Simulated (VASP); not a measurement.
# Fe (Pm-3m) in VASP: notebook

Runs on Fe. Level: RPBE. Tasks: single point.

All numbers are computed with VASP 6.6.1; they aren't measurements. Logs are shortened: lines on timing, memory, paths and dates and some standing lists are left out, and cuts for length are marked.

### Step 1. The cell of the first run

The structure is cubic, space group Pm-3m (No. 221). The conventional cell has a = 2.288 Å, b = 2.288 Å, c = 2.288 Å, α = 90.00°, β = 90.00°, γ = 90.00°. Within 3.0 Å of Fe (site symmetry m-3m) lie 6 Fe at 2.29 Å.

### Step 2. Single point, RPBE

INCAR

```
PREC     = Accurate       # precision mode
ENCUT    = 520            # plane-wave cutoff, eV
EDIFF    = 1E-7           # SCF threshold, eV
ISMEAR   = -1             # smearing method
SIGMA    = 0.1            # smearing width, eV
LREAL    = False          # projectors in reciprocal space
LASPH    = True           # aspherical terms in the spheres
NELM     = 60             # most SCF steps
ALGO     = Normal         # electronic algorithm
ISIF     = 2              # what is computed and relaxed
LWAVE    = False          # write WAVECAR
LCHARG   = True           # write CHGCAR
GGA      = RP             # functional
LELF     = True           # ELF
LVHAR    = True         
NBANDS   = 10             # bands
```

KPOINTS

```
Automatic mesh
0
Gamma
  15 15 15
```

POSCAR

```
Fe
1.0
    2.2879948557      0.0000000000      0.0000000000
    0.0000000000      2.2879948557      0.0000000000
    0.0000000000      0.0000000000      2.2879948557
Fe
1
Direct
    0.0000000000      0.0000000000      0.0000000000
```

Potentials or basis: VASP PAW PBE potentials, release 64 (Fe).

Started as:

```sh
cat potpaw_PBE.64/Fe/POTCAR > POTCAR
mpirun -np 1 vasp_std > vasp.out
```

OUTCAR:

```text
PREC = Accurate
   ENCUT = 520
   EDIFF = 1E-7
   ISMEAR = -1
   LREAL = False
   LASPH = True
   NELM = 60
   ISIF = 2
   GGA = RP

 ion  position               nearest neighbor table
   1  0.000  0.000  0.000-

  LATTYP: Found a simple cubic cell.
 ALAT       =     2.2879948557

  Lattice vectors:

 A1 = (   2.2879948557,   0.0000000000,   0.0000000000)
 A2 = (   0.0000000000,   2.2879948557,   0.0000000000)
 A3 = (   0.0000000000,   0.0000000000,   2.2879948557)

Analysis of symmetry for initial positions (statically):
=====================================================================
 Subroutine PRICEL returns:
 Original cell was already a primitive cell.

 Routine SETGRP: Setting up the symmetry group for a
 simple cubic supercell.

 Subroutine GETGRP returns: Found 48 space group operations
 (whereof 48 operations were pure point group operations)
 out of a pool of 48 trial point group operations.

The static configuration has the point symmetry O_h .

Analysis of symmetry for dynamics (positions and initial velocities):
=====================================================================
 Subroutine PRICEL returns:
 Original cell was already a primitive cell.

 Routine SETGRP: Setting up the symmetry group for a
 simple cubic supercell.

 Subroutine GETGRP returns: Found 48 space group operations
 (whereof 48 operations were pure point group operations)
 out of a pool of 48 trial point group operations.

The dynamic configuration has the point symmetry O_h .

 Subroutine INISYM returns: Found 48 space group operations
 (whereof 48 operations are pure point group operations),
 and found     1 'primitive' translations

----------------------------------------------------------------------------------------

                                     Primitive cell

  volume of cell :      11.9775

  direct lattice vectors                    reciprocal lattice vectors
     2.287994856  0.000000000  0.000000000     0.437063920  0.000000000  0.000000000
     0.000000000  2.287994856  0.000000000     0.000000000  0.437063920  0.000000000
     0.000000000  0.000000000  2.287994856     0.000000000  0.000000000  0.437063920

  length of vectors
     2.287994856  2.287994856  2.287994856     0.437063920  0.437063920  0.437063920

  position of ions in fractional coordinates (direct lattice)
     0.000000000  0.000000000  0.000000000

  ion indices of the primitive-cell ions
   primitive index   ion index
                 1           1

----------------------------------------------------------------------------------------

 KPOINTS: Automatic mesh

Automatic generation of k-mesh.
 Grid dimensions read from file:
 generate k-points for:   15   15   15

 Generating k-lattice:

  Cartesian coordinates                     Fractional coordinates (reciprocal lattice)
     0.029137595  0.000000000  0.000000000     0.066666667  0.000000000  0.000000000
     0.000000000  0.029137595  0.000000000     0.000000000  0.066666667  0.000000000
     0.000000000  0.000000000  0.029137595     0.000000000  0.000000000  0.066666667

  Length of vectors
     0.029137595  0.029137595  0.029137595

  Shift w.r.t. Gamma in fractional coordinates (k-lattice)
     0.000000000  0.000000000  0.000000000

 Subroutine IBZKPT returns following result:
 ===========================================

 Found    120 irreducible k-points:

 Following reciprocal coordinates:
            Coordinates               Weight
  0.000000  0.000000  0.000000      1.000000
  0.066667  0.000000  0.000000      6.000000
  0.133333  0.000000  0.000000      6.000000
  0.200000  0.000000  0.000000      6.000000
  0.266667  0.000000  0.000000      6.000000
  0.333333  0.000000  0.000000      6.000000
[... 16 lines left out ...]
  0.266667  0.200000  0.000000     24.000000
  0.333333  0.200000  0.000000     24.000000
 [... further k-points ...]
   k-points           NKPTS =    120   k-points in BZ     NKDIM =    120   number of bands    NBANDS=     10
   number of dos      NEDOS =    301   number of ions     NIONS =      1
   total plane-waves  NPLWV =   5832
   dimension x,y,z NGX =    18 NGY =   18 NGZ =   18
   dimension x,y,z NGXF=    36 NGYF=   36 NGZF=   36
   ions per type =               1
   NGX,Y,Z   is equivalent  to a cutoff of  13.08, 13.08, 13.08 a.u.
   NGXF,Y,Z  is equivalent  to a cutoff of  26.16, 26.16, 26.16 a.u.
 SYSTEM =  unknown system
   PREC   = accura    normal or accurate (medium, high low for compatibility)
   ISTART =      0    job   : 0-new  1-cont  2-samecut
   ICHARG =      2    charge: 1-file 2-atom 10-const
   ISPIN  =      1    spin polarized calculation?
   LNONCOLLINEAR =      F non collinear calculations
   LSORBIT =      F    spin-orbit coupling
   LASPH  =      T    aspherical Exc in radial PAW
   ENCUT  =  520.0 eV  38.22 Ry    6.18 a.u.   4.25  4.25  4.25*2*pi/ulx,y,z
   NELM   =     60;   NELMIN=  2; NELMDL= -5     # of ELM steps
   EDIFF  = 0.1E-06   stopping-criterion for ELM
   LREAL  =      F    real-space projection
   EDIFFG = 0.1E-05   stopping-criterion for IOM
   NSW    =      0    number of steps for IOM
   IBRION =     -1    ionic relax: 0-MD 1-quasi-New 2-CG
   NFREE  =      0    steps in history (QN), initial steepest desc. (CG)
   ISIF   =      2    stress and relaxation
   ISYM   =      2    0-nonsym 1-usesym 2-fastsym
   POTIM  = 0.5000    time-step for ionic-motion
   TEBEG  =    0.0;   TEEND  =   0.0 temperature during run
   PSTRESS=    0.0 pullay stress
   NELECT =       8.0000    total number of electrons
   NUPDOWN=      -1.0000    fix difference up-down
   EMIN   =  10.00;   EMAX   =-10.00  energy-range for DOS
   EFERMI =   0.00;   METHOD = LEGACY
   ISMEAR =    -1;   SIGMA  =   0.10  broadening in eV -4-tet -1-fermi 0-gaus
   EFERMI_NEDOS =   21; number of points for ismear=-14 and -15
   IALGO  =     38    algorithm
   IMIX   =      4    mixing-type and parameters
     AMIX     =   0.40;   BMIX     =  1.00
     AMIX_MAG =   1.60;   BMIX_MAG =  1.00
  volume/ion in A,a.u.               =      11.98        80.83
  Fermi-wavevector in a.u.,A,eV,Ry     =   1.431033  2.704261 27.862782  2.047857
  Thomas-Fermi vector in A             =   2.550814
   LORBIT       =      0    0 simple, 1 ext, 2 COOP (PROOUT), +10 PAW based schemes
   GGA     = RP    functional components
   LHFCALC =     F    Hartree Fock is set to
   AEXX    =    0.0000 exact exchange contribution
   IVDW    =     0    specifies the selected vdW correction
   LEPSILON=     F    determine dielectric tensor
   LRPA    =     F    only Hartree local field effects (RPA)
 non-spin polarized calculation
  energy-cutoff  :      520.00
  volume of cell :       11.98
 maximum number of plane-waves:       341
 NGX is ok and might be reduce to    18
   NGX =  9   NGY =  9   NGZ =  9

 number of electron       7.9999993 magnetization

 Free energy of the ion-electron system (eV)
  ---------------------------------------------------
  ext. energy  EPLUGINS =         0.00000000
  ---------------------------------------------------
  free energy    TOTEN  =        -6.64451259 eV

  energy without entropy =       -6.56410473  energy(sigma->0) =       -6.60430866

 E-fermi :   5.6486     XC(G=0): -12.6638

 val. band max:        5.6441694617   @ k =   0.4000   0.2667   0.2000
 cond. band min:       5.6500786579   @ k =   0.2667   0.0667   0.0000
 fundamental gap:      0.0059091961
 Fermi energy:         5.6486273315

 k-point     1 :       0.0000    0.0000    0.0000
  band No.  band energies     occupation
      1      -2.4810      2.00000
      2       2.0041      2.00000
      3       2.0041      2.00000
      4       6.5813      0.00018
      5       6.5813      0.00018
      6       6.5813      0.00018
      7      26.0388      0.00000
      8      26.0388      0.00000
      9      26.0388      0.00000
     10      29.9917      0.00000

 k-point     2 :       0.0667    0.0000    0.0000
  band No.  band energies     occupation
      1      -2.3400      2.00000
      2       2.0294      2.00000
      3       2.0864      2.00000
      4       6.5081      0.00037
      5       6.5081      0.00037
      6       6.5871      0.00017
      7      24.3755      0.00000
      8      26.2386      0.00000
      9      26.2386      0.00000
     10      29.9748      0.00000

 k-point     3 :       0.1333    0.0000    0.0000
  band No.  band energies     occupation
      1      -1.9280      2.00000
      2       2.1015      2.00000
      3       2.3249      2.00000
      4       6.3057      0.00280
      5       6.3057      0.00280
      6       6.6034      0.00014
      7      21.6362      0.00000
      8      26.8221      0.00000
      9      26.8221      0.00000
     10      29.9235      0.00000

 k-point     4 :       0.2000    0.0000    0.0000
  band No.  band energies     occupation
      1      -1.2782      2.00000
      2       2.2094      2.00000
      3       2.6947      2.00000
      4       6.0186      0.04828
      5       6.0186      0.04828
      6       6.6275      0.00011
      7      18.9023      0.00000
      8      27.7484      0.00000
      9      27.7484      0.00000
     10      29.8386      0.00000
[... 222 lines left out ...]
 k-point    22 :       0.2000    0.2000    0.0000
  band No.  band energies     occupation
      1      -0.1935      2.00000
      2       2.6080      2.00000
      3       3.2148      2.00000
      4       5.5098      1.60051
      5       6.0250      0.04535
      6       6.1581      0.01218
      7      19.2476      0.00000
      8      21.0107      0.00000
      9      29.3674      0.00000
     10      31.3119      0.00000

 k-point    23 :       0.2667    0.2000    0.0000
  band No.  band energies     occupation
      1       0.5026      2.00000
      2       2.7362      2.00000
      3       3.6197      2.00000
      4       5.4003      1.84586
      5       5.7765      0.43561
      6       6.1480      0.01347
      7      17.2056      0.00000
      8      21.3275      0.00000
      9      30.5220      0.00000
     10      31.4449      0.00000

 k-point    24 :       0.3333    0.2000    0.0000
  band No.  band energies     occupation
      1       1.2185      2.00000
      2       2.8156      2.00000
      3       3.8330      2.00000
      4       5.5065      1.61111
      5       5.7287      0.61980
      6       6.1819      0.00961
      7      14.9319      0.00000
      8      22.2813      0.00000
      9      30.7938      0.00000
     10      31.9083      0.00000

 [... further k-points ...]

------------------------ aborting loop because EDIFF is reached ----------------------------------------

  FORCE on cell =-STRESS in cart. coord.  units (eV):
  Direction    XX          YY          ZZ          XY          YZ          ZX
  --------------------------------------------------------------------------------------
  -------------------------------------------------------------------------------------
  Total       -0.0597415     -0.0597415     -0.0597415      0.0000000      0.0000000      0.0000000
  in kB       -7.9913823     -7.9913823     -7.9913823      0.0000000      0.0000000      0.0000000
  external PRESSURE =      -7.9913823 kB  Pullay stress =       0.0000000 kB

 VOLUME and BASIS-vectors are now :
 -----------------------------------------------------------------------------
  energy-cutoff  :      520.00
  volume of cell :       11.98
      direct lattice vectors                 reciprocal lattice vectors
     2.287994856  0.000000000  0.000000000     0.437063920  0.000000000  0.000000000
     0.000000000  2.287994856  0.000000000     0.000000000  0.437063920  0.000000000
     0.000000000  0.000000000  2.287994856     0.000000000  0.000000000  0.437063920

 POSITION                                       TOTAL-FORCE (eV/Angst)
 -----------------------------------------------------------------------------------
      0.00000      0.00000      0.00000         0.000000      0.000000      0.000000
 -----------------------------------------------------------------------------------
    total drift:                                0.000000      0.000000      0.000000

  FREE ENERGIE OF THE ION-ELECTRON SYSTEM (eV)
  ---------------------------------------------------
  free  energy   TOTEN  =        -6.6445125938 eV

  energy  without entropy=       -6.5641047330  energy(sigma->0) =       -6.60430866
```

Wall time 7.3 s (1 thread of Intel Xeon Platinum 8488C (Sapphire Rapids), shared host); peak memory 0.12 GiB.

Results:

- Free energy: -6.6445 eV
- Pressure: -0.8 GPa
- Band gap on the k mesh: zero (band 4 reaches 7.59 eV, above the bottom of band 5 at 5.01 eV)

Caveat: the PAW data sets were made with another functional, which shifts forces and pressure a little; the run has no spin polarisation.

(Continued in part 2 of 2.)
